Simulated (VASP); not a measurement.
Input of a VASP 6.6.1 run:

The input INCAR:

```
PREC     = Accurate       # precision mode
ENCUT    = 690            # plane-wave cutoff, eV
EDIFF    = 1E-6           # SCF threshold, eV
ISMEAR   = -1             # smearing method
SIGMA    = 0.05           # smearing width, eV
LREAL    = F              # projectors in reciprocal space
LASPH    = T              # aspherical terms in the spheres
NELM     = 200            # most SCF steps
ALGO     = Normal         # electronic algorithm
ISIF     = 2              # what is computed and relaxed
LWAVE    = F              # write WAVECAR
LCHARG   = T              # write CHGCAR
ISPIN    = 2              # spin polarisation
MAGMOM   = 0.5 0.5        # initial moments
LORBIT   = 11             # projections on sites
NUPDOWN  = 1.0            # fixed moment
LMAXMIX  = 4              # l up to which the mixer works
GGA      = PE             # functional
LELF     = T              # ELF
LVHAR    = T            
NBANDS   = 28             # bands
GGA_COMPAT= F
```

Contents of KPOINTS:

```
regular mesh
0
Gamma
  10 10 6
```

File POSCAR:

```
Co
1.0
    2.4873648738      0.0000000000      0.0000000000
   -1.2436824369      2.1541211692      0.0000000000
    0.0000000000      0.0000000000      4.0632895034
Co
2
Direct
    0.3333333333      0.6666666667      0.7401390000
    0.6666666667      0.3333333333      0.2598610000
```

Potentials or basis: VASP PAW PBE potentials, release 64 (Co_sv).

The run is started by

```bash
$ cat potpaw_PBE.64/Co_sv/POTCAR > POTCAR
$ mpirun -np 1 vasp_std > vasp.out
```

(1) Estimate the largest force.

(2) Predict the pressure.

Results:

(1) 0.608 eV/Å.

(2) -11.2 GPa.

Caveat: the cell stands under tension; the total moment is fixed, so each spin has its own Fermi level and the state may be an excited one.

Timing: the PBE single point behind this (2 atoms in its input) took 84 s of wall time on one MPI rank of Intel Xeon Platinum 8488C (Sapphire Rapids). The host was shared, so the time is rough.
